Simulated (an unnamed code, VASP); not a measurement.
# Zn2CdTe3: VASP beside the unnamed code

```
CELL_PARAMETERS angstrom
7.18686 0.00000 0.00000
-3.59343 6.22400 0.00000
0.00000 0.00000 3.91175
ATOMIC_POSITIONS crystal
Zn 0.33333 0.66667 0.00000
Zn 0.66667 0.33333 0.00000
Cd 0.00000 0.00000 0.00000
Te 0.50000 0.00000 0.50000
Te 0.00000 0.50000 0.50000
Te 0.50000 0.50000 0.50000
```

Change from the starting cell: species swapped into the HoCo3Ni2 type (P6/mmm, No. 191).

Alike in both runs: functional PBE; k mesh 6 × 6 × 8; occupations gaussian, width 0.1 eV; no spin polarisation.

The unnamed code relaxed the structure, and its values are those at the end. VASP's run is a single point on that final structure, the one shown.

|  | VASP | unnamed code |
| --- | --- | --- |
| version | VASP 6.6.1 | unnamed code |
| potentials or method | VASP PAW PBE potentials, release 64 (Zn, Cd, Te) | scalar-relativistic, plane waves, PAW |
| plane-wave cutoff (eV) | 520 | 420 |
| valence electrons in the cell | 54 | 92 |

```csv
,VASP,unnamed code,unnamed code less VASP
gap on the k mesh at the Fermi level (eV),none,none,-
pressure (GPa),0.0,0.0,-0.04
```

A gap of «none» marks a metal or a gap that the smearing closes. VASP's potentials hold 54 valence electrons a cell and the unnamed code's 92, so a difference there can come from the potentials and not from the codes.

Spin-orbit coupling is off throughout.

Run times:

- unnamed code: 262 s of wall time on 1 thread of an Intel Xeon Platinum 8488C (Sapphire Rapids), started by `dft run input.yaml --threads 1 --pin off --max-ram 2560MiB --backend cpu --events-out ev --progress --plain --runs-dir out`.

Each run was timed once on a host shared with other jobs, which can slow it. The unnamed code's time covers its whole relaxation, of 15 steps. The unnamed code was a development build.
